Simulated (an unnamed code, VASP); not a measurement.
## Mg5ZnO6: VASP beside the unnamed code

```
CELL_PARAMETERS angstrom
3.31120 0.00000 0.00000
0.00000 3.31120 0.00000
0.00000 0.00000 14.04825
ATOMIC_POSITIONS crystal
Mg 0.00000 0.00000 0.66667
Mg 0.50000 0.50000 0.50000
Mg 0.00000 0.00000 0.33333
Mg 0.50000 0.50000 0.16667
Mg 0.50000 0.50000 0.83333
Zn 0.00000 0.00000 0.00000
O 0.00000 0.00000 0.50000
O 0.50000 0.50000 0.33333
O 0.00000 0.00000 0.16667
O 0.50000 0.50000 0.00000
O 0.00000 0.00000 0.83333
O 0.50000 0.50000 0.66667
```

Alike in both runs: task relaxation of cell and atoms; functional PBE; k mesh 6 × 6 × 2; occupations gaussian, width 0.1 eV; no spin polarisation.

|  | VASP | unnamed code |
| --- | --- | --- |
| version | VASP 6.6.1 | unnamed code |
| potentials or method | VASP PAW PBE potentials, release 64 (Mg, Zn, O), cutoff 600 eV | scalar-relativistic, plane waves, PAW |
| valence electrons in the cell | 58 | 98 |

The unnamed code gave:

| Quantity | Value |
| --- | --- |
| gap on the k mesh at the Fermi level, each at its own relaxed structure (eV) | 2.68 |
| relaxed volume (Å³/atom) | 9.72 |
| relaxed length of the cell vector where the two differ most in proportion (Å) | 12.799 |

Q: What did VASP give for the same quantities?

A: gap on the k mesh at the Fermi level, each at its own relaxed structure (eV): 2.70; relaxed volume (Å³/atom): 9.67; relaxed length of the cell vector where the two differ most in proportion (Å): 12.773.

VASP's potentials hold 58 valence electrons a cell and the unnamed code's 98, so a difference there can come from the potentials and not from the codes.

Noted on VASP's run: the volume moved by over 15 %.

Wall times: PBE cell relaxation in the unnamed code, 2.7 min on one thread of Intel Xeon at 2.5 GHz (Skylake/Cascade Lake). The times give a sense of scale, and aren't a controlled comparison. The hosts were shared with other jobs. The unnamed code was a development build.
